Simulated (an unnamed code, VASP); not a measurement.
## GaN in VASP and in the unnamed code

```
Ga N
1.0
     0.00000    2.28269    2.28269
     2.28269    0.00000    2.28269
     2.28269    2.28269    0.00000
Ga N
1 1
Direct
  0.00000 0.00000 0.00000
  0.25000 0.25000 0.25000
```

Change from the starting cell: hydrostatic strain +1.5%.

Alike in both runs: task single point; functional HSE06; k mesh 6 × 6 × 6; no spin polarisation.

|  | VASP | unnamed code |
| --- | --- | --- |
| version | VASP 6.6.1 | unnamed code |
| potentials or method | VASP PAW PBE potentials, release 64 (Ga_d, N) | plane waves, PAW |
| plane-wave cutoff (eV) | 520 | 420 |
| occupations | gaussian, width 0.01 eV | fixed |
| valence electrons in the cell | 18 | 18 |

VASP gave:

```
gap on the k mesh at the Fermi level (eV) : 2.69
pressure (GPa)                            : -8.1
```

Task: Estimate the unnamed code's values.

Result: gap on the k mesh at the Fermi level (eV): 2.67; pressure (GPa): -8.1.

The unnamed code's warnings: stress exchange threshold loose, stress scf threshold loose.
